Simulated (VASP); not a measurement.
# CdS (P4/nmm) in VASP: single point with PBE

Aim: the single point of CdS with PBE.

All numbers are computed with VASP 6.6.1; they aren't measurements. Logs are shortened: lines on timing, memory, paths and dates and some standing lists are left out, and cuts for length are marked.

### Step 1. The cell of the first run

The structure is tetragonal, space group P4/nmm (No. 129). Conventional cell: a = 5.159 Å, b = 5.159 Å, c = 5.483 Å, α = 90.00°, β = 90.00°, γ = 90.00°. Within 3.4 Å of Cd (site symmetry 4mm) lie 4 S at 2.61 Å. S (site symmetry -4m2) has 4 Cd at 2.61 Å within 3.4 Å.

### Step 2. Single point, PBE

Input file INCAR:

```
SYSTEM = CdS
PREC = Accurate
ENCUT = 630
EDIFF = 1E-6
ISMEAR = 0
SIGMA = 0.1
LREAL = .False.
LASPH = .True.
NELM = 120
ALGO = Normal
ISIF = 2
LWAVE = .False.
LCHARG = .True.
GGA = PE
LELF = .True.
LVHAR = .True.
NBANDS = 34
GGA_COMPAT = .False.
```

Input file KPOINTS:

```
regular mesh
0
Gamma
  10 10 8
  0 0 0
```

Input file POSCAR:

```
CdS
1.0
    5.1592915644      0.0000000000      0.0000000000
    0.0000000000      5.1592915644      0.0000000000
    0.0000000000      0.0000000000      5.4827902790
Cd S
2 2
Direct
    0.0000000000      0.5000000000      0.0687869226
    0.5000000000      0.0000000000      0.9312130774
    0.0000000000      0.0000000000      0.0000000000
    0.5000000000      0.5000000000      0.0000000000
```

Potentials or basis: VASP PAW PBE potentials, release 64 (Cd_sv_GW, S).

Launch:

```bash
$ cat potpaw_PBE.64/Cd_sv_GW/POTCAR potpaw_PBE.64/S/POTCAR > POTCAR
$ mpirun -np 1 vasp_std > vasp.out
```

OUTCAR:

```text
SYSTEM = CdS
   PREC = Accurate
   ENCUT = 630
   EDIFF = 1E-6
   ISMEAR = 0
   LREAL = .False.
   LASPH = .True.
   NELM = 120
   ISIF = 2
   GGA = PE

 ion  position               nearest neighbor table
   1  0.000  0.500  0.069-   3 2.61   4 2.61   3 2.61   4 2.61
   2  0.500  0.000  0.931-   3 2.61   4 2.61   4 2.61   3 2.61
   3  0.000  0.000  0.000-   1 2.61   2 2.61   1 2.61   2 2.61
   4  0.500  0.500  0.000-   1 2.61   2 2.61   2 2.61   1 2.61

  LATTYP: Found a simple tetragonal cell.
 ALAT       =     5.1592915644
 C/A-ratio  =     1.0627021580

  Lattice vectors:

 A1 = (   5.1592915644,   0.0000000000,   0.0000000000)
 A2 = (   0.0000000000,   5.1592915644,   0.0000000000)
 A3 = (   0.0000000000,   0.0000000000,   5.4827902790)

Analysis of symmetry for initial positions (statically):
=====================================================================
 Subroutine PRICEL returns:
 Original cell was already a primitive cell.

 Routine SETGRP: Setting up the symmetry group for a
 simple tetragonal supercell.

 Subroutine GETGRP returns: Found 16 space group operations
 (whereof  8 operations were pure point group operations)
 out of a pool of 16 trial point group operations.

The static configuration has the point symmetry D_2d.
 The point group associated with its full space group is D_4h.

Analysis of symmetry for dynamics (positions and initial velocities):
=====================================================================
 Subroutine PRICEL returns:
 Original cell was already a primitive cell.

 Routine SETGRP: Setting up the symmetry group for a
 simple tetragonal supercell.

 Subroutine GETGRP returns: Found 16 space group operations
 (whereof  8 operations were pure point group operations)
 out of a pool of 16 trial point group operations.

The dynamic configuration has the point symmetry D_2d.
 The point group associated with its full space group is D_4h.

 Subroutine INISYM returns: Found 16 space group operations
 (whereof  8 operations are pure point group operations),
 and found     1 'primitive' translations

----------------------------------------------------------------------------------------

                                     Primitive cell

  volume of cell :     145.9425

  direct lattice vectors                    reciprocal lattice vectors
     5.159291564  0.000000000  0.000000000     0.193825061  0.000000000  0.000000000
     0.000000000  5.159291564  0.000000000     0.000000000  0.193825061  0.000000000
     0.000000000  0.000000000  5.482790279     0.000000000  0.000000000  0.182388884

  length of vectors
     5.159291564  5.159291564  5.482790279     0.193825061  0.193825061  0.182388884

  position of ions in fractional coordinates (direct lattice)
     0.000000000  0.500000000  0.068786923
     0.500000000  0.000000000  0.931213077
     0.000000000  0.000000000  0.000000000
     0.500000000  0.500000000  0.000000000

  ion indices of the primitive-cell ions
   primitive index   ion index
                 1           1
                 2           2
                 3           3
                 4           4

----------------------------------------------------------------------------------------

 KPOINTS: regular mesh

Automatic generation of k-mesh.
 Grid dimensions read from file:
 generate k-points for:   10   10    8

 Generating k-lattice:

  Cartesian coordinates                     Fractional coordinates (reciprocal lattice)
     0.019382506  0.000000000  0.000000000     0.100000000  0.000000000  0.000000000
     0.000000000  0.019382506  0.000000000     0.000000000  0.100000000  0.000000000
     0.000000000  0.000000000  0.022798610     0.000000000  0.000000000  0.125000000

  Length of vectors
     0.019382506  0.019382506  0.022798610

  Shift w.r.t. Gamma in fractional coordinates (k-lattice)
     0.000000000  0.000000000  0.000000000

 Subroutine IBZKPT returns following result:
 ===========================================

 Found    105 irreducible k-points:

 Following reciprocal coordinates:
            Coordinates               Weight
  0.000000  0.000000  0.000000      1.000000
  0.100000  0.000000  0.000000      4.000000
  0.200000  0.000000  0.000000      4.000000
  0.300000  0.000000  0.000000      4.000000
  0.400000  0.000000  0.000000      4.000000
  0.500000  0.000000  0.000000      2.000000
[... 16 lines left out ...]
  0.100000  0.000000  0.125000      8.000000
  0.200000  0.000000  0.125000      8.000000
 [... further k-points ...]
   k-points           NKPTS =    105   k-points in BZ     NKDIM =    105   number of bands    NBANDS=     34
   number of dos      NEDOS =    301   number of ions     NIONS =      4
   total plane-waves  NPLWV =  84672
   dimension x,y,z NGX =    42 NGY =   42 NGZ =   48
   dimension x,y,z NGXF=    84 NGYF=   84 NGZF=   96
   ions per type =               2   2
   NGX,Y,Z   is equivalent  to a cutoff of  13.53, 13.53, 14.55 a.u.
   NGXF,Y,Z  is equivalent  to a cutoff of  27.07, 27.07, 29.11 a.u.
 SYSTEM =  CdS
   PREC   = accura    normal or accurate (medium, high low for compatibility)
   ISTART =      0    job   : 0-new  1-cont  2-samecut
   ICHARG =      2    charge: 1-file 2-atom 10-const
   ISPIN  =      1    spin polarized calculation?
   LNONCOLLINEAR =      F non collinear calculations
   LSORBIT =      F    spin-orbit coupling
   LASPH  =      T    aspherical Exc in radial PAW
   ENCUT  =  630.0 eV  46.30 Ry    6.80 a.u.  10.56 10.56 11.22*2*pi/ulx,y,z
   NELM   =    120;   NELMIN=  2; NELMDL= -5     # of ELM steps
   EDIFF  = 0.1E-05   stopping-criterion for ELM
   LREAL  =      F    real-space projection
   EDIFFG = 0.1E-04   stopping-criterion for IOM
   NSW    =      0    number of steps for IOM
   IBRION =     -1    ionic relax: 0-MD 1-quasi-New 2-CG
   NFREE  =      0    steps in history (QN), initial steepest desc. (CG)
   ISIF   =      2    stress and relaxation
   ISYM   =      2    0-nonsym 1-usesym 2-fastsym
   POTIM  = 0.5000    time-step for ionic-motion
   TEBEG  =    0.0;   TEEND  =   0.0 temperature during run
   PSTRESS=    0.0 pullay stress
   NELECT =      52.0000    total number of electrons
   NUPDOWN=      -1.0000    fix difference up-down
   EMIN   =  10.00;   EMAX   =-10.00  energy-range for DOS
   EFERMI =   0.00;   METHOD = LEGACY
   ISMEAR =     0;   SIGMA  =   0.10  broadening in eV -4-tet -1-fermi 0-gaus
   EFERMI_NEDOS =   21; number of points for ismear=-14 and -15
   IALGO  =     38    algorithm
   IMIX   =      4    mixing-type and parameters
     AMIX     =   0.40;   BMIX     =  1.00
     AMIX_MAG =   1.60;   BMIX_MAG =  1.00
  volume/ion in A,a.u.               =      36.49       246.22
  Fermi-wavevector in a.u.,A,eV,Ry     =   1.160599  2.193213 18.326898  1.346989
  Thomas-Fermi vector in A             =   2.297179
   LORBIT       =      0    0 simple, 1 ext, 2 COOP (PROOUT), +10 PAW based schemes
   GGA     = PE    functional components
   LHFCALC =     F    Hartree Fock is set to
   AEXX    =    0.0000 exact exchange contribution
   IVDW    =     0    specifies the selected vdW correction
   LEPSILON=     F    determine dielectric tensor
   LRPA    =     F    only Hartree local field effects (RPA)
 non-spin polarized calculation
 Gauss-broadening in eV      SIGMA  =   0.10
  energy-cutoff  :      630.00
  volume of cell :      145.94
 maximum number of plane-waves:      5272
   NGX = 21   NGY = 21   NGZ = 23

 number of electron      52.0000019 magnetization

 Free energy of the ion-electron system (eV)
  ---------------------------------------------------
  ext. energy  EPLUGINS =         0.00000000
  ---------------------------------------------------
  free energy    TOTEN  =       -10.78071471 eV

  energy without entropy =      -10.77650608  energy(sigma->0) =      -10.77861039

 E-fermi :   0.9923     XC(G=0):  -7.1712

 val. band max:        0.9884108090   @ k =   0.1000   0.0000   0.1250
 cond. band min:       1.0298281765   @ k =   0.1000   0.0000   0.2500
 fundamental gap:      0.0414173675
 Fermi energy:         0.9923253514

 k-point     1 :       0.0000    0.0000    0.0000
  band No.  band energies     occupation
      1    -101.3812      2.00000
      2    -101.3811      2.00000
      3     -62.5371      2.00000
      4     -62.5371      2.00000
      5     -62.3961      2.00000
      6     -62.3961      2.00000
[... 26 lines left out ...]
     33       8.2187      0.00000
     34       8.2190      0.00000

 k-point     2 :       0.1000    0.0000    0.0000
  band No.  band energies     occupation
      1    -101.3812      2.00000
      2    -101.3811      2.00000
      3     -62.5371      2.00000
      4     -62.5371      2.00000
      5     -62.3961      2.00000
      6     -62.3960      2.00000
[... 26 lines left out ...]
     33       8.3784      0.00000
     34       8.3895      0.00000

 k-point     3 :       0.2000    0.0000    0.0000
  band No.  band energies     occupation
      1    -101.3812      2.00000
      2    -101.3812      2.00000
      3     -62.5371      2.00000
      4     -62.5371      2.00000
      5     -62.3960      2.00000
      6     -62.3960      2.00000
[... 26 lines left out ...]
     33       8.1283      0.00000
     34       8.6453      0.00000

 k-point     4 :       0.3000    0.0000    0.0000
  band No.  band energies     occupation
      1    -101.3812      2.00000
      2    -101.3812      2.00000
      3     -62.5371      2.00000
      4     -62.5371      2.00000
      5     -62.3958      2.00000
      6     -62.3958      2.00000
[... 26 lines left out ...]
     33       8.2856      0.00000
     34       9.0442      0.00000

 k-point     5 :       0.4000    0.0000    0.0000
  band No.  band energies     occupation
      1    -101.3812      2.00000
      2    -101.3812      2.00000
      3     -62.5371      2.00000
      4     -62.5371      2.00000
      5     -62.3956      2.00000
      6     -62.3956      2.00000
[... 621 lines left out ...]
 k-point    22 :       0.0000    0.0000    0.1250
  band No.  band energies     occupation
      1    -101.3812      2.00000
      2    -101.3812      2.00000
      3     -62.5372      2.00000
      4     -62.5371      2.00000
      5     -62.3961      2.00000
      6     -62.3961      2.00000
[... 26 lines left out ...]
     33       7.8810      0.00000
     34       8.1765      0.00000

 k-point    23 :       0.1000    0.0000    0.1250
  band No.  band energies     occupation
      1    -101.3812      2.00000
      2    -101.3811      2.00000
      3     -62.5372      2.00000
      4     -62.5371      2.00000
      5     -62.3960      2.00000
      6     -62.3960      2.00000
[... 26 lines left out ...]
     33       8.2627      0.00000
     34       8.3412      0.00000

 k-point    24 :       0.2000    0.0000    0.1250
  band No.  band energies     occupation
      1    -101.3812      2.00000
      2    -101.3812      2.00000
      3     -62.5372      2.00000
      4     -62.5371      2.00000
      5     -62.3960      2.00000
      6     -62.3960      2.00000
[... 26 lines left out ...]
     33       7.9609      0.00000
     34       8.4705      0.00000

 [... further k-points ...]
[... 5 lines left out ...]
  --------------------------------------------------------------------------------------
  -------------------------------------------------------------------------------------
  Total       -0.0933358     -0.0933358     -0.0888925      0.0000000      0.0000000      0.0000000
  in kB       -1.0246534     -1.0246534     -0.9758739      0.0000000      0.0000000      0.0000000
  external PRESSURE =      -1.0083936 kB  Pullay stress =       0.0000000 kB

 VOLUME and BASIS-vectors are now :
 -----------------------------------------------------------------------------
  energy-cutoff  :      630.00
  volume of cell :      145.94
      direct lattice vectors                 reciprocal lattice vectors
     5.159291564  0.000000000  0.000000000     0.193825061  0.000000000  0.000000000
     0.000000000  5.159291564  0.000000000     0.000000000  0.193825061  0.000000000
     0.000000000  0.000000000  5.482790279     0.000000000  0.000000000  0.182388884

 POSITION                                       TOTAL-FORCE (eV/Angst)
 -----------------------------------------------------------------------------------
      0.00000      2.57965      0.37714         0.000000      0.000000     -0.006339
      2.57965      0.00000      5.10565         0.000000     -0.000000      0.006339
      0.00000      0.00000      0.00000         0.000000     -0.000000     -0.000000
      2.57965      2.57965      0.00000         0.000000      0.000000     -0.000000
 -----------------------------------------------------------------------------------
    total drift:                                0.000000      0.000000      0.000000

  FREE ENERGIE OF THE ION-ELECTRON SYSTEM (eV)
  ---------------------------------------------------
  free  energy   TOTEN  =       -10.7807147059 eV

  energy  without entropy=      -10.7765060789  energy(sigma->0) =      -10.77861039
```

Wall time 5.3 min (1 thread of Intel Xeon Platinum 8559C (Emerald Rapids), shared host); peak memory 0.75 GiB.

What came out:

```
Free energy            : -10.7807 eV
Pressure               : -0.1 GPa
Largest force          : 0.006 eV/Å
Band gap on the k mesh : zero (bands 26 and 27 overlap by 0.31 eV)
```

Forces in eV/Å, atoms in the order of the input:
```
Cd   0.000  0.000 -0.006
Cd   0.000  0.000  0.006
S    0.000  0.000  0.000
S    0.000  0.000  0.000
```

Caveat: semilocal functionals underestimate gaps, and a narrow one can read as zero.

The gap in the log of VASP goes by the Fermi energy; the results here count the filled bands.